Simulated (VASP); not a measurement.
TiSe2, 3 atoms in the cell. The structure is trigonal, space group P-3m1 (No. 164). Conventional cell: a = 3.512 Å, b = 3.512 Å, c = 5.964 Å, α = 90.00°, β = 90.00°, γ = 120.00°. Se (site symmetry 3m) has 3 Ti at 2.54 Å within 3.3 Å. Ti (site symmetry -3m) has 6 Se at 2.54 Å within 3.3 Å. 

```yaml
Program: VASP 6.6.1
Task: single point
Functional: LDA
Potentials_or_basis: VASP PAW LDA potentials, release 64 (Se, Ti_sv)
Cutoff: 500 eV
k_mesh: 9 × 9 × 5
Occupations: fermi-dirac, width 0.05 eV
Spin: no spin polarisation
Dipole_correction: no
Further_INCAR_settings: ALGO = Normal; EDIFF = 1e-06; NBANDS = 19
```

Potentials or basis: VASP PAW LDA potentials, release 64 (Se, Ti_sv).

Run with:

```console
$ cat potpaw_LDA.64/Se/POTCAR potpaw_LDA.64/Ti_sv/POTCAR > POTCAR
$ mpirun -np 1 vasp_std > vasp.out
```

Hardware: 1 thread of Intel Xeon 8259CL, on a shared host.

Estimate the wall time of this run.

Run time: 100 s on 1 thread of Intel Xeon 8259CL, with other jobs on the host, peak memory 0.19 GiB. Counts: scf iterations 15, k points 50.
